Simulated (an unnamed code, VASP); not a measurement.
Te6Mo3H: VASP beside the unnamed code

```
Te Mo H
1.0
     3.43343    0.00000    0.00000
    -1.71672    2.97344    0.00000
     0.00000    0.00000   20.77043
Te Mo H
6 3 1
Direct
  0.00000 0.00000 0.91258
  0.33333 0.66667 0.59178
  0.33333 0.66667 0.23331
  0.33333 0.66667 0.76669
  0.33333 0.66667 0.40822
  0.00000 0.00000 0.08742
  0.00000 0.00000 0.67915
  0.00000 0.00000 0.32085
  0.33333 0.66667 0.00000
  0.61436 0.55718 0.83568
```

Alike in both runs: task single point; functional PBEsol; dispersion D3(BJ); k mesh 9 × 9 × 2; occupations gaussian, width 0.05 eV; no spin polarisation.

|  | VASP | unnamed code |
| --- | --- | --- |
| version | VASP 6.6.1 | unnamed code |
| potentials or method | VASP PAW PBE potentials, release 64 (Te, Mo_sv, H) | scalar-relativistic, plane waves, PAW |
| plane-wave cutoff (eV) | 400 | 420 |
| valence electrons in the cell | 79 | 139 |

```tsv
	VASP	unnamed code	unnamed code less VASP
gap on the k mesh at the Fermi level (eV)	none	none	-
pressure (GPa)	0.6	0.7	+0.11
traceless stress, the component that is largest in VASP (GPa)	0.80	0.78	-0.017
rms of the force components (eV/Å)	0.136	0.132	-0.0035
```

VASP's potentials were made for PBE, not for PBEsol, and the unnamed code warns of the same on its side. Atom by atom the forces differ by 0.014 eV/Å (rms over components). A gap of «none» marks a metal or a gap that the smearing closes. VASP's potentials hold 79 valence electrons a cell and the unnamed code's 139, so a difference there can come from the potentials and not from the codes.

Neither program's run includes spin-orbit coupling.

Time and hardware:

|  | VASP | unnamed code |
| --- | --- | --- |
| wall time | not given | 20 s |
| run on | 1 core | 4 threads |
| processor | virtual AMD Turin | AMD EPYC 9R45 (Zen 5) |
| launch command | `mpirun -np 1 vasp_std > vasp.out` | `dft run input.yaml --threads 4 --pin off --max-ram 8192MiB --backend cpu --events-out ev --progress --plain --runs-dir out` |

Each run was timed once on a host shared with other jobs, which can slow it. A run may also have computed things that aren't shown. The unnamed code was a development build. These times show the scale of the cost.
